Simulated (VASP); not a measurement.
# Ta6S (Pm-3m) in VASP: single point with PBE

Aim: the single point of Ta6S with PBE.

Program: VASP 6.6.1. These are calculated values, not measurements. Logs are shortened: lines on timing, memory, paths and dates and some standing lists are left out, and cuts for length are marked.

## Step 1: The cell of the first run

Symmetry: Pm-3m, No. 221, cubic system. Conventional cell: a = 6.573 Å, b = 6.573 Å, c = 6.573 Å, α = 90.00°, β = 90.00°, γ = 90.00°. Ta (site symmetry 4mm) has 5 Ta at 2.69 to 2.76 Å within 3.6 Å.

## Step 2: Single point, PBE

The input, INCAR:

```
ALGO = Normal
EDIFF = 1E-6
ENCUT = 520
GGA = PE
ISIF = 2
ISMEAR = 0
LASPH = True
LCHARG = False
LREAL = False
LWAVE = False
NBANDS = 45
NELM = 60
PREC = Accurate
SIGMA = 0.1
```

The input, KPOINTS:

```
k-points
0
Gamma
  4 4 4
```

The input, POSCAR:

```
Ta6S
1.0
    6.5728142140      0.0000000000      0.0000000000
    0.0000000000      6.5728142140      0.0000000000
    0.0000000000      0.0000000000      6.5728142140
Ta S
6 1
Direct
    0.5000000000      0.5000000000      0.2102722567
    0.5000000000      0.5000000000      0.7897277433
    0.2102722567      0.5000000000      0.5000000000
    0.7897277433      0.5000000000      0.5000000000
    0.5000000000      0.2102722567      0.5000000000
    0.5000000000      0.7897277433      0.5000000000
    0.0000000000      0.0000000000      0.0000000000
```

Potentials or basis: VASP PAW PBE potentials, release 64 (Ta_pv, S).

Run with:

```console
$ cat potpaw_PBE.64/Ta_pv/POTCAR potpaw_PBE.64/S/POTCAR > POTCAR
$ mpirun -np 1 vasp_std > vasp.out
```

OUTCAR:

```text
EDIFF = 1E-6
   ENCUT = 520
   GGA = PE
   ISIF = 2
   ISMEAR = 0
   LASPH = True
   LREAL = False
   NELM = 60
   PREC = Accurate

 ion  position               nearest neighbor table
   1  0.500  0.500  0.210-   3 2.69   4 2.69   5 2.69   6 2.69   2 2.76
   2  0.500  0.500  0.790-   3 2.69   4 2.69   5 2.69   6 2.69   1 2.76
   3  0.210  0.500  0.500-   1 2.69   2 2.69   5 2.69   6 2.69   4 2.76
   4  0.790  0.500  0.500-   1 2.69   2 2.69   5 2.69   6 2.69   3 2.76
   5  0.500  0.210  0.500-   1 2.69   2 2.69   3 2.69   4 2.69   6 2.76
   6  0.500  0.790  0.500-   1 2.69   2 2.69   3 2.69   4 2.69   5 2.76
   7  0.000  0.000  0.000-

  LATTYP: Found a simple cubic cell.
 ALAT       =     6.5728142140

  Lattice vectors:

 A1 = (   6.5728142140,   0.0000000000,   0.0000000000)
 A2 = (   0.0000000000,   6.5728142140,   0.0000000000)
 A3 = (   0.0000000000,   0.0000000000,   6.5728142140)

Analysis of symmetry for initial positions (statically):
=====================================================================
 Subroutine PRICEL returns:
 Original cell was already a primitive cell.

 Routine SETGRP: Setting up the symmetry group for a
 simple cubic supercell.

 Subroutine GETGRP returns: Found 48 space group operations
 (whereof 48 operations were pure point group operations)
 out of a pool of 48 trial point group operations.

The static configuration has the point symmetry O_h .

Analysis of symmetry for dynamics (positions and initial velocities):
=====================================================================
 Subroutine PRICEL returns:
 Original cell was already a primitive cell.

 Routine SETGRP: Setting up the symmetry group for a
 simple cubic supercell.

 Subroutine GETGRP returns: Found 48 space group operations
 (whereof 48 operations were pure point group operations)
 out of a pool of 48 trial point group operations.

The dynamic configuration has the point symmetry O_h .

 Subroutine INISYM returns: Found 48 space group operations
 (whereof 48 operations are pure point group operations),
 and found     1 'primitive' translations

----------------------------------------------------------------------------------------

                                     Primitive cell

  volume of cell :     283.9580

  direct lattice vectors                    reciprocal lattice vectors
     6.572814214  0.000000000  0.000000000     0.152141833  0.000000000  0.000000000
     0.000000000  6.572814214  0.000000000     0.000000000  0.152141833  0.000000000
     0.000000000  0.000000000  6.572814214     0.000000000  0.000000000  0.152141833

  length of vectors
     6.572814214  6.572814214  6.572814214     0.152141833  0.152141833  0.152141833

  position of ions in fractional coordinates (direct lattice)
     0.500000000  0.500000000  0.210272257
     0.500000000  0.500000000  0.789727743
     0.210272257  0.500000000  0.500000000
     0.789727743  0.500000000  0.500000000
     0.500000000  0.210272257  0.500000000
     0.500000000  0.789727743  0.500000000
     0.000000000  0.000000000  0.000000000

  ion indices of the primitive-cell ions
   primitive index   ion index
                 1           1
                 2           2
                 3           3
                 4           4
                 5           5
                 6           6
                 7           7

----------------------------------------------------------------------------------------

 KPOINTS: k-points

Automatic generation of k-mesh.
 Grid dimensions read from file:
 generate k-points for:    4    4    4

 Generating k-lattice:

  Cartesian coordinates                     Fractional coordinates (reciprocal lattice)
     0.038035458  0.000000000  0.000000000     0.250000000  0.000000000  0.000000000
     0.000000000  0.038035458  0.000000000     0.000000000  0.250000000  0.000000000
     0.000000000  0.000000000  0.038035458     0.000000000  0.000000000  0.250000000

  Length of vectors
     0.038035458  0.038035458  0.038035458

  Shift w.r.t. Gamma in fractional coordinates (k-lattice)
     0.000000000  0.000000000  0.000000000

 Subroutine IBZKPT returns following result:
 ===========================================

 Found     10 irreducible k-points:

 Following reciprocal coordinates:
            Coordinates               Weight
  0.000000  0.000000  0.000000      1.000000
  0.250000  0.000000  0.000000      6.000000
  0.500000  0.000000  0.000000      3.000000
  0.250000  0.250000  0.000000     12.000000
  0.500000  0.250000  0.000000     12.000000
  0.500000  0.500000  0.000000      3.000000
  0.250000  0.250000  0.250000      8.000000
  0.500000  0.250000  0.250000     12.000000
  0.500000  0.500000  0.250000      6.000000
  0.500000  0.500000  0.500000      1.000000
   k-points           NKPTS =     10   k-points in BZ     NKDIM =     10   number of bands    NBANDS=     45
   number of dos      NEDOS =    301   number of ions     NIONS =      7
   total plane-waves  NPLWV = 125000
   dimension x,y,z NGX =    50 NGY =   50 NGZ =   50
   dimension x,y,z NGXF=   100 NGYF=  100 NGZF=  100
   ions per type =               6   1
   NGX,Y,Z   is equivalent  to a cutoff of  12.65, 12.65, 12.65 a.u.
   NGXF,Y,Z  is equivalent  to a cutoff of  25.29, 25.29, 25.29 a.u.
 SYSTEM =  unknown system
   PREC   = accura    normal or accurate (medium, high low for compatibility)
   ISTART =      0    job   : 0-new  1-cont  2-samecut
   ICHARG =      2    charge: 1-file 2-atom 10-const
   ISPIN  =      1    spin polarized calculation?
   LNONCOLLINEAR =      F non collinear calculations
   LSORBIT =      F    spin-orbit coupling
   LASPH  =      T    aspherical Exc in radial PAW
   ENCUT  =  520.0 eV  38.22 Ry    6.18 a.u.  12.22 12.22 12.22*2*pi/ulx,y,z
   NELM   =     60;   NELMIN=  2; NELMDL= -5     # of ELM steps
   EDIFF  = 0.1E-05   stopping-criterion for ELM
   LREAL  =      F    real-space projection
   EDIFFG = 0.1E-04   stopping-criterion for IOM
   NSW    =      0    number of steps for IOM
   IBRION =     -1    ionic relax: 0-MD 1-quasi-New 2-CG
   NFREE  =      0    steps in history (QN), initial steepest desc. (CG)
   ISIF   =      2    stress and relaxation
   ISYM   =      2    0-nonsym 1-usesym 2-fastsym
   POTIM  = 0.5000    time-step for ionic-motion
   TEBEG  =    0.0;   TEEND  =   0.0 temperature during run
   PSTRESS=    0.0 pullay stress
   NELECT =      72.0000    total number of electrons
   NUPDOWN=      -1.0000    fix difference up-down
   EMIN   =  10.00;   EMAX   =-10.00  energy-range for DOS
   EFERMI =   0.00;   METHOD = LEGACY
   ISMEAR =     0;   SIGMA  =   0.10  broadening in eV -4-tet -1-fermi 0-gaus
   EFERMI_NEDOS =   21; number of points for ismear=-14 and -15
   IALGO  =     38    algorithm
   IMIX   =      4    mixing-type and parameters
     AMIX     =   0.40;   BMIX     =  1.00
     AMIX_MAG =   1.60;   BMIX_MAG =  1.00
  volume/ion in A,a.u.               =      40.57       273.75
  Fermi-wavevector in a.u.,A,eV,Ry     =   1.036178  1.958092 14.608093  1.073665
  Thomas-Fermi vector in A             =   2.170556
   LORBIT       =      0    0 simple, 1 ext, 2 COOP (PROOUT), +10 PAW based schemes
   GGA     = PE    functional components
   LHFCALC =     F    Hartree Fock is set to
   AEXX    =    0.0000 exact exchange contribution
   IVDW    =     0    specifies the selected vdW correction
   LEPSILON=     F    determine dielectric tensor
   LRPA    =     F    only Hartree local field effects (RPA)
 non-spin polarized calculation
 Gauss-broadening in eV      SIGMA  =   0.10
  energy-cutoff  :      520.00
  volume of cell :      283.96
 maximum number of plane-waves:      7689
 NGX is ok and might be reduce to    50
   NGX = 25   NGY = 25   NGZ = 25

 number of electron      71.9999994 magnetization

 Free energy of the ion-electron system (eV)
  ---------------------------------------------------
  ext. energy  EPLUGINS =         0.00000000
  ---------------------------------------------------
  free energy    TOTEN  =       -55.51080949 eV

  energy without entropy =      -55.36915090  energy(sigma->0) =      -55.43998020

 E-fermi :   0.0705     XC(G=0):  -7.8471

 val. band max:        0.0691682342   @ k =   0.5000   0.5000   0.0000
 cond. band min:       0.0948796455   @ k =   0.5000   0.5000   0.2500
 fundamental gap:      0.0257114113
 Fermi energy:         0.0704986821

 k-point     1 :       0.0000    0.0000    0.0000
  band No.  band energies     occupation
      1     -35.1569      2.00000
      2     -34.5843      2.00000
      3     -34.5843      2.00000
      4     -34.5843      2.00000
      5     -34.5660      2.00000
      6     -34.5660      2.00000
[... 37 lines left out ...]
     44       1.2229      0.00000
     45       1.7195      0.00000

 k-point     2 :       0.2500    0.0000    0.0000
  band No.  band energies     occupation
      1     -35.1094      2.00000
      2     -34.6778      2.00000
      3     -34.5901      2.00000
      4     -34.5901      2.00000
      5     -34.5660      2.00000
      6     -34.5655      2.00000
[... 37 lines left out ...]
     44       1.0059      0.00000
     45       1.9266      0.00000

 k-point     3 :       0.5000    0.0000    0.0000
  band No.  band energies     occupation
      1     -35.0382      2.00000
      2     -34.7861      2.00000
      3     -34.5955      2.00000
      4     -34.5955      2.00000
      5     -34.5660      2.00000
      6     -34.5652      2.00000
[... 325 lines left out ...]
     44       0.9578      0.00000
     45       1.4486      0.00000

 k-point    10 :       0.5000    0.5000    0.5000
  band No.  band energies     occupation
      1     -34.7627      2.00000
      2     -34.7627      2.00000
      3     -34.7627      2.00000
      4     -34.6646      2.00000
      5     -34.6225      2.00000
      6     -34.6225      2.00000
[... 37 lines left out ...]
     44       1.4150      0.00000
     45       1.4152      0.00000

------------------------ aborting loop because EDIFF is reached ----------------------------------------

  FORCE on cell =-STRESS in cart. coord.  units (eV):
  Direction    XX          YY          ZZ          XY          YZ          ZX
  --------------------------------------------------------------------------------------
  -------------------------------------------------------------------------------------
  Total       -0.0261792     -0.0261792     -0.0261792      0.0000000      0.0000000     -0.0000000
  in kB       -0.1477109     -0.1477109     -0.1477109      0.0000000      0.0000000     -0.0000000
  external PRESSURE =      -0.1477109 kB  Pullay stress =       0.0000000 kB

 VOLUME and BASIS-vectors are now :
 -----------------------------------------------------------------------------
  energy-cutoff  :      520.00
  volume of cell :      283.96
      direct lattice vectors                 reciprocal lattice vectors
     6.572814214  0.000000000  0.000000000     0.152141833  0.000000000  0.000000000
     0.000000000  6.572814214  0.000000000     0.000000000  0.152141833  0.000000000
     0.000000000  0.000000000  6.572814214     0.000000000  0.000000000  0.152141833

 POSITION                                       TOTAL-FORCE (eV/Angst)
 -----------------------------------------------------------------------------------
      3.28641      3.28641      1.38208        -0.000000      0.000000     -0.003831
      3.28641      3.28641      5.19073         0.000000      0.000000      0.003831
      1.38208      3.28641      3.28641        -0.003831      0.000000     -0.000000
      5.19073      3.28641      3.28641         0.003831      0.000000      0.000000
      3.28641      1.38208      3.28641        -0.000000     -0.003831     -0.000000
      3.28641      5.19073      3.28641         0.000000      0.003831     -0.000000
      0.00000      0.00000      0.00000         0.000000      0.000000      0.000000
 -----------------------------------------------------------------------------------
    total drift:                                0.000000      0.000000      0.000000

  FREE ENERGIE OF THE ION-ELECTRON SYSTEM (eV)
  ---------------------------------------------------
  free  energy   TOTEN  =       -55.5108094901 eV

  energy  without entropy=      -55.3691509024  energy(sigma->0) =      -55.43998020
```

Wall time 5.5 min (1 thread of AMD EPYC 7R13, shared host); peak memory 0.36 GiB.

What came out:

```
Free energy            : -55.5108 eV
Pressure               : 0.0 GPa
Largest force          : 0.004 eV/Å
Band gap on the k mesh : zero (bands 36 and 37 overlap by 0.10 eV)
```

Forces on the atoms (eV/Å):
```
Ta   0.000  0.000 -0.004
Ta   0.000  0.000  0.004
Ta  -0.004  0.000  0.000
Ta   0.004  0.000  0.000
Ta   0.000 -0.004  0.000
Ta   0.000  0.004  0.000
S    0.000  0.000  0.000
```

Caveat: spin-orbit coupling is left out, which moves the levels of the heavy elements.
